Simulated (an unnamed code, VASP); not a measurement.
# Nb: VASP beside the unnamed code

The input INCAR:

```
PREC     = Accurate       # precision mode
ENCUT    = 600            # plane-wave cutoff, eV
EDIFF    = 1E-7           # SCF threshold, eV
ISMEAR   = 0              # smearing method
SIGMA    = 0.1            # smearing width, eV
LREAL    = False          # projectors in reciprocal space
LASPH    = True           # aspherical terms in the spheres
NELM     = 60             # most SCF steps
ALGO     = Fast           # electronic algorithm
ISIF     = 3              # what is computed and relaxed
LWAVE    = False          # write WAVECAR
LCHARG   = False          # write CHGCAR
GGA      = CA             # functional
IBRION   = 2              # ionic algorithm
NSW      = 100            # ionic steps
EDIFFG   = -0.002         # ionic threshold
```

The input KPOINTS:

```
regular mesh
0
Gamma
  16 16 16
```

POSCAR

```
Nb
1.0
   -1.6265870592      1.6265870592      1.6265870592
    1.6265870592     -1.6265870592      1.6265870592
    1.6265870592      1.6265870592     -1.6265870592
Nb
1
Direct
    0.0000000000      0.0000000000      0.0000000000
```

Input for the unnamed code:

```yaml
crystal:
  lattice:
    - [-1.6265870592, 1.6265870592, 1.6265870592]
    - [1.6265870592, -1.6265870592, 1.6265870592]
    - [1.6265870592, 1.6265870592, -1.6265870592]
  atoms:
    - { symbol: Nb, position: [0.0, 0.0, 0.0] }
basis:
  ecutwfc: 600.0
kpoints:
  mp_grid: { grid: [16, 16, 16] }
hamiltonian:
  xc: lda
  pseudopotentials: { kind: paw, paw: { folder: soft_1 } }
scf:
  occupations: { method: gaussian, width: 0.1 }
output:
  forces: true
  stress: true
  eigenvalues: true
relax:
  adjacent_minimum: "off"
  f_tol: 0.002
  max_steps: 80
  cell: { stress_tol: 0.02 }
```

Alike in both runs: task relaxation of cell and atoms; functional LDA; k mesh 16 × 16 × 16; occupations gaussian, width 0.1 eV; no spin polarisation.

|  | VASP | unnamed code |
| --- | --- | --- |
| version | VASP 6.6.1 | unnamed code |
| potentials or method | VASP PAW LDA potentials, release 64 (Nb_sv), cutoff 600 eV | scalar-relativistic, plane waves, PAW |
| valence electrons in the cell | 13 | 13 |

|  | VASP | unnamed code | unnamed code less VASP |
| --- | --- | --- | --- |
| gap on the k mesh at the Fermi level, each at its own relaxed structure (eV) | none | none | - |
| relaxed volume (Å³/atom) | 17.11 | 17.12 | +0.006 |
| relaxed cell length with the largest relative difference (Å) | 2.812 | 2.812 | +0.0003 |

LDA's correlation is that of Perdew and Zunger in VASP and of Perdew and Wang (1992) in the unnamed code. A gap of «none» marks a metal or a gap that the smearing closes.

Run times:

|  | VASP | unnamed code |
| --- | --- | --- |
| wall time | not given | 3.7 s |
| run on | 1 core | 4 threads |
| processor | Intel Xeon 6975P-C | Arm Neoverse V1 |
| launch command | `mpirun -np 1 vasp_std > vasp.out` | `dft run input.yaml --threads 4 --pin off --max-ram 10240MiB --backend cpu --events-out ev --progress --plain --runs-dir out` |

Each run was timed once on a host shared with other jobs, which can slow it. The unnamed code's time covers its whole relaxation, of 5 steps. The unnamed code was a development build. These times show the scale of the cost.
